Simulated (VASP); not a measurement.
A run of VASP 6.6.1 is set up as follows.

Contents of INCAR:

```
SYSTEM = Ga4TeO
PREC = Accurate
ENCUT = 520
EDIFF = 1E-6
ISMEAR = 0
SIGMA = 0.1
LREAL = .FALSE.
LASPH = .TRUE.
NELM = 60
ALGO = Normal
ISIF = 2
LWAVE = .FALSE.
LCHARG = .FALSE.
GGA = PE
NBANDS = 41
```

KPOINTS

```
regular mesh
0
G
  4 4 4
  0 0 0
```

Contents of POSCAR:

```
Ga4TeO
1.0
    2.6982115800     -4.6768102700      0.0000000000
    2.6982115800      4.6768102700      0.0000000000
    0.0000000000      0.0000000000      4.3731824300
Ga Te O
4 1 1
Direct
    0.1700774500      0.8299225500      0.0000000000
    0.8299225500      0.1700774500      0.0000000000
    0.0000000000      0.5000000000      0.5000000000
    0.5000000000      0.0000000000      0.5000000000
    0.0000000000      0.0000000000      0.5000000000
    0.5000000000      0.5000000000      0.0000000000
```

Potentials or basis: VASP PAW PBE potentials, release 64 (Ga_d, Te, O).

The run is started by

```console
$ cat potpaw_PBE.64/Ga_d/POTCAR potpaw_PBE.64/Te/POTCAR potpaw_PBE.64/O/POTCAR > POTCAR
$ mpirun -np 1 vasp_std > vasp.out
```

(1) What does it give for the band gap on the k mesh?

(2) Predict the pressure.

(3) Estimate the largest force.

Answers

(1) zero (bands 32 and 33 overlap by 1.15 eV).

(2) 11.6 GPa.

(3) 1.462 eV/Å.

Caveat: the stress differs along the axes, from 3 to 17 GPa; spin-orbit coupling is left out, which moves the levels of the heavy elements; forces of over 1 eV/Å act on the atoms, so gaps and moduli don't describe the material at rest.

Run time: the PBE single point behind this (6 atoms in its input) took 98 s on one MPI rank of Intel Xeon Platinum 8259CL (Skylake/Cascade Lake). The host was shared, so the time is rough.
